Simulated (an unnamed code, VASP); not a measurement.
# One calculation of CaF2, two programs

```
Ca F
1.0
     3.74957    0.00000    0.00000
     0.00000    3.74957    0.00000
     0.00000    0.00000    3.02289
Ca F
1 2
Cartesian
  0.0028 -0.0249 1.4355
  -0.3325 1.8737 0.6197
  1.8530 -0.2154 0.0443
```

Alike in both runs: task single point; functional PBE; k mesh 2 × 2 × 4; no spin polarisation.

|  | VASP | unnamed code |
| --- | --- | --- |
| version | VASP 6.6.1 | unnamed code |
| potentials or method | VASP PAW PBE potentials, release 64 (Ca_sv, F) | scalar-relativistic, plane waves, PAW (harder set) |
| plane-wave cutoff (eV) | 600 | 1050 |
| occupations | fermi-dirac, width 0.25852 eV | fermi-dirac |
| valence electrons in the cell | 24 | 24 |

The unnamed code gave:

- gap on the k mesh at the Fermi level (eV): 5.97
- least direct gap on the mesh (eV): 6.54
- pressure (GPa): 8.1
- traceless stress, the component that is largest in VASP (GPa): -10.01
- rms of the force components (eV/Å): 0.784

Q: What did VASP give for the same quantities?

A: gap on the k mesh at the Fermi level (eV): 5.95; least direct gap on the mesh (eV): 6.53; pressure (GPa): 8.4; traceless stress, the component that is largest in VASP (GPa): -10.30; rms of the force components (eV/Å): 0.809.

Atom by atom the forces differ by 0.039 eV/Å (rms over components). The unnamed code's warnings: force scf threshold loose, stress scf threshold loose.

The k mesh is coarse, so the values compare programs but aren't converged.

Time and hardware:

- unnamed code: 5.6 s of wall time on 1 thread (processor not recorded), started by `dft run input.yaml --threads 1 --pin off --max-ram 1331MiB --backend cpu --events-out ev --progress --plain --runs-dir out`.

Each run was timed once on a shared host, so it is rough. A run may also have computed things that aren't shown. The unnamed code was a development build.
